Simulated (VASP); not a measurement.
Crystal: Ba4Er.

```
CELL_PARAMETERS angstrom
-3.59149 3.59149 3.39868
3.59149 -3.59149 3.39868
3.59149 3.59149 -3.39868
ATOMIC_POSITIONS crystal
Ba 0.00000 0.72756 0.72756
Ba 0.00000 0.27244 0.27244
Ba 0.72756 0.00000 0.72756
Ba 0.27244 0.00000 0.27244
Er 0.50000 0.50000 0.00000
```

The cell was generated, and may not be a known phase.

* Program: VASP 6.6.1
* Task: relaxation of cell and atoms
* Functional: PBE
* Potentials or basis: VASP PAW PBE potentials, release 64 (Ba_sv, Er_3), 4f in core
* Cutoff: 500 eV
* k mesh: 3 × 3 × 3
* Occupations: gaussian, width 0.2 eV
* Spin: no spin polarisation

At the start: pressure 14.9 GPa; volume 35.07 Å³/atom.

Question: How do energy, volume and symmetry change on relaxing?

Answer: Over 14 steps the energy falls by 1021.7 meV/atom and the volume is 57.01 Å³/atom (+62.6 %); space group I4/mmm (No. 139, to 0.1 Å) before and after.

Step by step:
| step | energy change (eV) | largest force (eV/Å) | pressure (GPa) | volume (Å³) |
| --- | --- | --- | --- | --- |
| 1 | 0.0000 | 4.2219 | 14.86 | 175.36 |
| 2 | -4.3333 | 0.5349 | -0.03 | 268.22 |
| 3 | -4.3345 | 0.5488 | -0.09 | 269.94 |
| 4 | -4.5142 | 0.4161 | -0.08 | 268.88 |
| 5 | -4.7574 | 0.1953 | 0.06 | 265.27 |
| 6 | -4.8075 | 0.0878 | 1.04 | 252.17 |
| 7 | -4.9081 | 0.0026 | -0.09 | 279.67 |
| 8 | -4.9100 | 0.0162 | -0.25 | 284.65 |
| 9 | -4.9512 | 0.0535 | -0.35 | 289.00 |
| 10 | -5.0360 | 0.1130 | -0.51 | 296.35 |
| 11 | -4.9875 | 0.1620 | -0.57 | 304.09 |
| 12 | -5.0615 | 0.1274 | -0.55 | 298.92 |
| 13 | -5.1037 | 0.0817 | -0.21 | 289.08 |
| 14 | -5.1086 | 0.0598 | -0.06 | 285.04 |

Final structure:
```cif
data_structure
_symmetry_space_group_name_H-M 'P 1'
_symmetry_Int_Tables_number 1
_cell_length_a 8.3650
_cell_length_b 8.3650
_cell_length_c 8.3650
_cell_angle_alpha 93.916
_cell_angle_beta 93.916
_cell_angle_gamma 149.700
_cell_volume 285.04
loop_
_atom_site_label
_atom_site_type_symbol
_atom_site_fract_x
_atom_site_fract_y
_atom_site_fract_z
_atom_site_occupancy
Ba1 Ba 0.00000 0.72735 0.72735 1
Ba2 Ba 0.00000 0.27265 0.27265 1
Ba3 Ba 0.72735 0.00000 0.72735 1
Ba4 Ba 0.27265 0.00000 0.27265 1
Er1 Er 0.50000 0.50000 0.00000 1
```

Caveat: the k points lie up to 0.51 Å⁻¹ apart in the final cell, too coarse for converged energies and pressures of a metal; the volume moved by over 15 % at a fixed basis, so the end points are rough; the relaxation stopped at a loose force limit of 0.08 eV/Å, so its end isn't a converged minimum.

Run time: the PBE cell relaxation behind this (5 atoms in its input) took 6.4 min of wall time on one MPI rank of AMD EPYC 9R45 (Zen 5). The command was `mpirun -np 1 vasp_std > vasp.out`. The host was shared with other jobs, which can slow a run.
